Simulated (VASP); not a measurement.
# Si3C (R3m) in VASP: single point with r2SCAN

Aim: the single point of Si3C with r2SCAN.

Program: VASP 6.6.1. These are calculated values, not measurements. Logs are shortened: lines on timing, memory, paths and dates and some standing lists are left out, and cuts for length are marked.

### Step 1. The cell of the first run

It takes space group R3m (No. 160, trigonal). The conventional cell has a = 3.397 Å, b = 3.397 Å, c = 17.613 Å, α = 90.00°, β = 90.00°, γ = 120.00°. C (site symmetry 3m) has 4 Si at 1.91 to 2.04 Å within 2.5 Å. Si (site symmetry 3m) has 4 Si at 2.23 to 2.34 Å within 3.0 Å. Si (site symmetry 3m) has 3 C at 2.04 Å and 1 Si at 2.34 Å within 2.7 Å. Si (site symmetry 3m) has 1 C at 1.91 Å and 3 Si at 2.23 Å within 2.5 Å.

### Step 2. Single point, r2SCAN

POSCAR

```
Si3C
1.0
    1.6986113246      0.9806937055      5.8709154094
   -1.6986113246      0.9806937055      5.8709154094
    0.0000000000     -1.9613874110      5.8709154094
C Si
1 3
Direct
    0.9989692349     -0.0010307651     -0.0010307651
    0.4966196746      0.4966196746      0.4966196746
    0.3638779033      0.3638779033      0.3638779033
    0.8905331871      0.8905331871      0.8905331871
```

INCAR.step1

```
SYSTEM = Si3C
ALGO = Normal ; EDIFF = 1E-5
ENCUT = 660 ; GGA = PE
GGA_COMPAT = .False. ; ISMEAR = -1
LASPH = .True. ; LCHARG = .False.
LREAL = .False. ; LWAVE = .True.
NBANDS = 16 ; NELM = 120
PREC = Accurate ; SIGMA = 0.02
```

INCAR.step2

```
SYSTEM = Si3C
ALGO = Normal ; EDIFF = 1E-6
ENCUT = 660 ; GGA_COMPAT = .False.
ISIF = 2 ; ISMEAR = -1
ISTART = 1 ; LASPH = .True.
LCHARG = .True. ; LELF = .True.
LMIXTAU = .True. ; LREAL = .False.
LVHAR = .True. ; LWAVE = .False.
METAGGA = R2SCAN ; NBANDS = 16
NELM = 120 ; PREC = Accurate
SIGMA = 0.02
```

KPOINTS

```
k-points
0
Gamma
  6 6 6
  0 0 0
```

Potentials or basis: VASP PAW PBE potentials, release 64 (C, Si).

Launch:

```sh
> cat potpaw_PBE.64/C/POTCAR potpaw_PBE.64/Si/POTCAR > POTCAR
> cp INCAR.step1 INCAR
> mpirun -np 1 vasp_std > vasp.out
> cp INCAR.step2 INCAR
> mpirun -np 1 vasp_std > vasp.out
```

OUTCAR:

```text
SYSTEM = Si3C
   EDIFF = 1E-6
   ENCUT = 660
   ISIF = 2
   ISMEAR = -1
   ISTART = 1
   LASPH = .True.
   LREAL = .False.
   METAGGA = R2SCAN
   NELM = 120
   PREC = Accurate

 ion  position               nearest neighbor table
   1  0.999  0.999  0.999-   4 1.91   3 2.04   3 2.04   3 2.04
   2  0.497  0.497  0.497-   4 2.23   4 2.23   4 2.23   3 2.34
   3  0.364  0.364  0.364-   1 2.04   1 2.04   1 2.04   2 2.34
   4  0.891  0.891  0.891-   1 1.91   2 2.23   2 2.23   2 2.23

  LATTYP: Found a trigonal (rhomboedric) cell.
 ALAT       =     6.1898859699
 COS(alpha) =     0.8493903744

  Lattice vectors:

 A1 = (   1.6986113246,   0.9806937055,   5.8709154094)
 A2 = (  -1.6986113246,   0.9806937055,   5.8709154094)
 A3 = (   0.0000000000,  -1.9613874110,   5.8709154094)

Analysis of symmetry for initial positions (statically):
=====================================================================
 Subroutine PRICEL returns:
 Original cell was already a primitive cell.

 Routine SETGRP: Setting up the symmetry group for a
 trigonal (rhombohedral) supercell.

 Subroutine GETGRP returns: Found  6 space group operations
 (whereof  6 operations were pure point group operations)
 out of a pool of 12 trial point group operations.

The static configuration has the point symmetry C_3v.

Analysis of symmetry for dynamics (positions and initial velocities):
=====================================================================
 Subroutine PRICEL returns:
 Original cell was already a primitive cell.

 Routine SETGRP: Setting up the symmetry group for a
 trigonal (rhombohedral) supercell.

 Subroutine GETGRP returns: Found  6 space group operations
 (whereof  6 operations were pure point group operations)
 out of a pool of 12 trial point group operations.

The dynamic configuration has the point symmetry C_3v.

 Subroutine INISYM returns: Found  6 space group operations
 (whereof  6 operations are pure point group operations),
 and found     1 'primitive' translations

----------------------------------------------------------------------------------------

                                     Primitive cell

  volume of cell :      58.6792

  direct lattice vectors                    reciprocal lattice vectors
     1.698611325  0.980693706  5.870915409     0.294358099  0.169947728  0.056777063
    -1.698611325  0.980693706  5.870915409    -0.294358099  0.169947728  0.056777063
     0.000000000 -1.961387411  5.870915409     0.000000000 -0.339895455  0.056777063

  length of vectors
     6.189885970  6.189885970  6.189885970     0.344604926  0.344604926  0.344604926

  position of ions in fractional coordinates (direct lattice)
     0.998969235  0.998969235  0.998969235
     0.496619675  0.496619675  0.496619675
     0.363877903  0.363877903  0.363877903
     0.890533187  0.890533187  0.890533187

  ion indices of the primitive-cell ions
   primitive index   ion index
                 1           1
                 2           2
                 3           3
                 4           4

----------------------------------------------------------------------------------------

 KPOINTS: k-points

Automatic generation of k-mesh.
 Grid dimensions read from file:
 generate k-points for:    6    6    6

 Generating k-lattice:

  Cartesian coordinates                     Fractional coordinates (reciprocal lattice)
     0.049059683  0.028324621  0.009462844     0.166666667  0.000000000  0.000000000
    -0.049059683  0.028324621  0.009462844     0.000000000  0.166666667  0.000000000
     0.000000000 -0.056649243  0.009462844     0.000000000  0.000000000  0.166666667

  Length of vectors
     0.057434154  0.057434154  0.057434154

  Shift w.r.t. Gamma in fractional coordinates (k-lattice)
     0.000000000  0.000000000  0.000000000

 Subroutine IBZKPT returns following result:
 ===========================================

 Found     32 irreducible k-points:

 Following reciprocal coordinates:
            Coordinates               Weight
  0.000000  0.000000  0.000000      1.000000
  0.166667  0.000000 -0.000000      6.000000
  0.333333  0.000000 -0.000000      6.000000
  0.500000  0.000000  0.000000      3.000000
  0.166667  0.166667 -0.000000      6.000000
  0.333333  0.166667  0.000000     12.000000
[... 16 lines left out ...]
  0.500000  0.500000  0.166667      6.000000
 -0.333333  0.500000  0.166667     12.000000
 [... further k-points ...]
   k-points           NKPTS =     32   k-points in BZ     NKDIM =     32   number of bands    NBANDS=     16
   number of dos      NEDOS =    301   number of ions     NIONS =      4
   total plane-waves  NPLWV = 157464
   dimension x,y,z NGX =    54 NGY =   54 NGZ =   54
   dimension x,y,z NGXF=   108 NGYF=  108 NGZF=  108
   ions per type =               1   3
   NGX,Y,Z   is equivalent  to a cutoff of  14.50, 14.50, 14.50 a.u.
   NGXF,Y,Z  is equivalent  to a cutoff of  29.01, 29.01, 29.01 a.u.
 SYSTEM =  Si3C
   PREC   = accura    normal or accurate (medium, high low for compatibility)
   ISTART =      1    job   : 0-new  1-cont  2-samecut
   ICHARG =      0    charge: 1-file 2-atom 10-const
   ISPIN  =      1    spin polarized calculation?
   LNONCOLLINEAR =      F non collinear calculations
   LSORBIT =      F    spin-orbit coupling
   LASPH  =      T    aspherical Exc in radial PAW
   ENCUT  =  660.0 eV  48.51 Ry    6.96 a.u.  12.97 12.97 12.97*2*pi/ulx,y,z
   NELM   =    120;   NELMIN=  2; NELMDL=  0     # of ELM steps
   EDIFF  = 0.1E-05   stopping-criterion for ELM
   LREAL  =      F    real-space projection
   EDIFFG = 0.1E-04   stopping-criterion for IOM
   NSW    =      0    number of steps for IOM
   IBRION =     -1    ionic relax: 0-MD 1-quasi-New 2-CG
   NFREE  =      0    steps in history (QN), initial steepest desc. (CG)
   ISIF   =      2    stress and relaxation
   ISYM   =      2    0-nonsym 1-usesym 2-fastsym
   POTIM  = 0.5000    time-step for ionic-motion
   TEBEG  =    0.0;   TEEND  =   0.0 temperature during run
   PSTRESS=    0.0 pullay stress
   NELECT =      16.0000    total number of electrons
   NUPDOWN=      -1.0000    fix difference up-down
   EMIN   =  10.00;   EMAX   =-10.00  energy-range for DOS
   EFERMI =   0.00;   METHOD = LEGACY
   ISMEAR =    -1;   SIGMA  =   0.02  broadening in eV -4-tet -1-fermi 0-gaus
   EFERMI_NEDOS =   21; number of points for ismear=-14 and -15
   IALGO  =     38    algorithm
   IMIX   =      4    mixing-type and parameters
     AMIX     =   0.40;   BMIX     =  1.00
     AMIX_MAG =   1.60;   BMIX_MAG =  1.00
  volume/ion in A,a.u.               =      14.67        99.00
  Fermi-wavevector in a.u.,A,eV,Ry     =   1.061581  2.006098 15.333157  1.126955
  Thomas-Fermi vector in A             =   2.197003
   LORBIT       =      0    0 simple, 1 ext, 2 COOP (PROOUT), +10 PAW based schemes
   METAGGA = R2SCAN    functional components
   LHFCALC =     F    Hartree Fock is set to
   AEXX    =    0.0000 exact exchange contribution
   IVDW    =     0    specifies the selected vdW correction
   LEPSILON=     F    determine dielectric tensor
   LRPA    =     F    only Hartree local field effects (RPA)
 non-spin polarized calculation
  energy-cutoff  :      660.00
  volume of cell :       58.68
 maximum number of plane-waves:      2277
 NGX is ok and might be reduce to    54

 number of electron      16.0000000 magnetization

 Free energy of the ion-electron system (eV)
  ---------------------------------------------------
  ext. energy  EPLUGINS =         0.00000000
  ---------------------------------------------------
  free energy    TOTEN  =       -35.04715532 eV

  energy without entropy =      -35.04631752  energy(sigma->0) =      -35.04673642

 E-fermi :   8.1966     XC(G=0): -10.8343

 val. band max:        8.0541868767   @ k =   0.3333   0.3333   0.1667
 cond. band min:       8.1971188613   @ k =  -0.3333   0.3333   0.3333
 fundamental gap:      0.1429319845
 Fermi energy:         8.1965683533

 k-point     1 :       0.0000    0.0000    0.0000
  band No.  band energies     occupation
      1      -7.9532      2.00000
      2      -4.1996      2.00000
      3      -1.4604      2.00000
      4       4.7573      2.00000
      5       4.7573      2.00000
      6       6.2821      2.00000
[... 8 lines left out ...]
     15      14.5759      0.00000
     16      16.4504      0.00000

 k-point     2 :       0.1667    0.0000   -0.0000
  band No.  band energies     occupation
      1      -7.5651      2.00000
      2      -3.8214      2.00000
      3      -1.0899      2.00000
      4       2.9045      2.00000
      5       4.3123      2.00000
      6       5.8127      2.00000
[... 8 lines left out ...]
     15      15.1256      0.00000
     16      16.4500      0.00000

 k-point     3 :       0.3333    0.0000   -0.0000
  band No.  band energies     occupation
      1      -6.5100      2.00000
      2      -2.8385      2.00000
      3      -0.7478      2.00000
      4       1.1878      2.00000
      5       2.9255      2.00000
      6       3.6209      2.00000
[... 8 lines left out ...]
     15      15.7246      0.00000
     16      15.9369      0.00000

 k-point     4 :       0.5000    0.0000    0.0000
  band No.  band energies     occupation
      1      -5.6158      2.00000
      2      -2.6864      2.00000
      3      -0.6156      2.00000
      4       0.6277      2.00000
      5       2.4178      2.00000
      6       3.0565      2.00000
[... 8 lines left out ...]
     15      15.6129      0.00000
     16      15.6431      0.00000

 k-point     5 :       0.1667    0.1667   -0.0000
  band No.  band energies     occupation
      1      -7.5483      2.00000
      2      -3.9374      2.00000
      3      -0.9090      2.00000
      4       2.9293      2.00000
      5       4.2788      2.00000
      6       5.5690      2.00000
[... 8 lines left out ...]
     15      15.4878      0.00000
     16      16.3185      0.00000

 k-point     6 :       0.3333    0.1667    0.0000
  band No.  band energies     occupation
      1      -6.8092      2.00000
      2      -3.2823      2.00000
      3      -0.4273      2.00000
      4       1.6390      2.00000
      5       3.0069      2.00000
      6       4.1991      2.00000
[... 8 lines left out ...]
     15      14.5598      0.00000
     16      15.7379      0.00000
[... 267 lines left out ...]
 k-point    21 :      -0.3333    0.3333    0.1667
  band No.  band energies     occupation
      1      -5.6554      2.00000
      2      -2.4806      2.00000
      3      -1.0109      2.00000
      4       0.9781      2.00000
      5       2.3539      2.00000
      6       3.1581      2.00000
[... 8 lines left out ...]
     15      15.2577      0.00000
     16      17.2171      0.00000

 k-point    22 :      -0.1667    0.3333    0.1667
  band No.  band energies     occupation
      1      -5.7309      2.00000
      2      -1.9993      2.00000
      3      -1.0795      2.00000
      4       0.5748      2.00000
      5       2.1894      2.00000
      6       2.5206      2.00000
[... 8 lines left out ...]
     15      15.9834      0.00000
     16      16.7081      0.00000

 k-point    23 :       0.5000    0.5000    0.1667
  band No.  band energies     occupation
      1      -6.3893      2.00000
      2      -3.4232      2.00000
      3      -0.4081      2.00000
      4       1.5158      2.00000
      5       3.3163      2.00000
      6       3.5266      2.00000
[... 8 lines left out ...]
     15      16.9370      0.00000
     16      17.5795      0.00000

 k-point    24 :      -0.3333    0.5000    0.1667
  band No.  band energies     occupation
      1      -5.6543      2.00000
      2      -2.3541      2.00000
      3      -1.1322      2.00000
      4       0.5667      2.00000
      5       2.3116      2.00000
      6       3.4610      2.00000
[... 8 lines left out ...]
     15      16.1427      0.00000
     16      17.9176      0.00000

 [... further k-points ...]

------------------------ aborting loop because EDIFF is reached ----------------------------------------

  FORCE on cell =-STRESS in cart. coord.  units (eV):
  Direction    XX          YY          ZZ          XY          YZ          ZX
  --------------------------------------------------------------------------------------
  -------------------------------------------------------------------------------------
  Total        0.1545831      0.1545831     -0.3282342      0.0000000     -0.0000000      0.0000000
  in kB        4.2207353      4.2207353     -8.9621036      0.0000000     -0.0000000      0.0000000
  external PRESSURE =      -0.1735443 kB  Pullay stress =       0.0000000 kB

 VOLUME and BASIS-vectors are now :
 -----------------------------------------------------------------------------
  energy-cutoff  :      660.00
  volume of cell :       58.68
      direct lattice vectors                 reciprocal lattice vectors
     1.698611325  0.980693706  5.870915409     0.294358099  0.169947728  0.056777063
    -1.698611325  0.980693706  5.870915409    -0.294358099  0.169947728  0.056777063
     0.000000000 -1.961387411  5.870915409     0.000000000 -0.339895455  0.056777063

 POSITION                                       TOTAL-FORCE (eV/Angst)
 -----------------------------------------------------------------------------------
      0.00000      0.00000     17.59459         0.000000     -0.000000      0.012874
      0.00000      0.00000      8.74684         0.000000     -0.000000      0.194036
      0.00000      0.00000      6.40889         0.000000     -0.000000     -0.019124
      0.00000      0.00000     15.68474         0.000000      0.000000     -0.187787
 -----------------------------------------------------------------------------------
    total drift:                                0.000000     -0.000000      0.000117

  FREE ENERGIE OF THE ION-ELECTRON SYSTEM (eV)
  ---------------------------------------------------
  free  energy   TOTEN  =       -35.0471553223 eV

  energy  without entropy=      -35.0463175155  energy(sigma->0) =      -35.04673642
```

It took 9.2 min on 1 thread of Intel Xeon (Emerald Rapids), shared host; peak memory 0.43 GiB.

What came out:

* Free energy: -35.0472 eV
* Pressure: 0.0 GPa
* Largest force: 0.194 eV/Å
* Band gap on the k mesh: zero (bands 8 and 9 overlap by 1.28 eV)

Forces on the atoms (eV/Å):
```
C    0.000  0.000  0.013
Si   0.000  0.000  0.194
Si   0.000  0.000 -0.019
Si   0.000  0.000 -0.188
```

Stress tensor (GPa, compression positive):
```
 0.42  0.00  0.00
 0.00  0.42  0.00
 0.00  0.00 -0.90
```

Caveat: the k points lie up to 0.36 Å⁻¹ apart, too coarse for converged energies and pressures of a metal; the PAW data sets were made with another functional, which shifts forces and pressure a little.

The gap in the log of VASP goes by the Fermi energy; the results here count the filled bands.